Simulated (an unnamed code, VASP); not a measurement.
**KLiF2 in VASP and in the unnamed code**

INCAR

```
SYSTEM = KLiF2
PREC = Accurate
ENCUT = 520
EDIFF = 1E-6
ISMEAR = 0
SIGMA = 0.01
LREAL = .False.
LASPH = .True.
NELM = 60
ALGO = Normal
ISIF = 2
LWAVE = .False.
LCHARG = .False.
GGA = PE
NBANDS = 21
```

KPOINTS

```
Automatic mesh
0
Gamma
  8 8 8
  0 0 0
```

Contents of POSCAR:

```
KLiF2
1.0
    1.6312104296      0.9417797806      5.5845515549
   -1.6312104296      0.9417797806      5.5845515549
    0.0000000000     -1.8835595613      5.5845515549
Li K F
1 1 2
Direct
    1.0000000000      0.0000000000      0.0000000000
    0.5000000000      0.5000000000      0.5000000000
    0.2680733507      0.2680733507      0.2680733507
    0.7319266493      0.7319266493      0.7319266493
```

Input for the unnamed code:

```yaml
crystal:
  lattice:
    - [1.6312104296, 0.9417797806, 5.5845515549]
    - [-1.6312104296, 0.9417797806, 5.5845515549]
    - [0.0, -1.8835595613, 5.5845515549]
  atoms:
    - { symbol: Li, position: [1.0, 0.0, 0.0] }
    - { symbol: K, position: [0.5, 0.5, 0.5] }
    - { symbol: F, position: [0.2680733507, 0.2680733507, 0.2680733507] }
    - { symbol: F, position: [0.7319266493, 0.7319266493, 0.7319266493] }
kpoints:
  mp_grid: { grid: [8, 8, 8] }
hamiltonian:
  xc: pbe
scf:
  occupations: { method: fixed }
  n_extra_bands: 5
output:
  forces: true
  stress: true
  eigenvalues: true
```

Alike in both runs: task single point; functional PBE; k mesh 8 × 8 × 8; no spin polarisation.

|  | VASP | unnamed code |
| --- | --- | --- |
| version | VASP 6.6.1 | unnamed code |
| potentials or method | VASP PAW PBE potentials, release 64 (Li_sv, K_sv, F) | plane waves, PAW |
| plane-wave cutoff (eV) | 520 | 420 |
| occupations | gaussian, width 0.01 eV | fixed |
| valence electrons in the cell | 26 | 26 |

```tsv
	VASP	unnamed code	unnamed code less VASP
gap on the k mesh at the Fermi level (eV)	6.78	6.79	+0.015
rms of the force components (eV/Å)	0.067	0.053	-0.0135
```

Atom by atom the forces differ by 0.013 eV/Å (rms over components).

Noted on VASP's run: the cutoff is under 1.25 times that of the potentials, so the pressure is a little rough.

Run times:

|  | VASP | unnamed code |
| --- | --- | --- |
| wall time | not given | 1.6 s |
| run on | 1 core | 2 threads |
| processor | Intel Xeon 8259CL | Arm Neoverse V1 |
| launch command | `mpirun -np 1 vasp_std > vasp.out` | `dft run input.yaml --threads 2 --pin off --max-ram 2764MiB --backend cpu --events-out ev --progress --plain --runs-dir out` |

Each time is that of a single run on a host shared with other jobs, which can slow it. A run may also have computed things that aren't shown. The unnamed code was a development build.
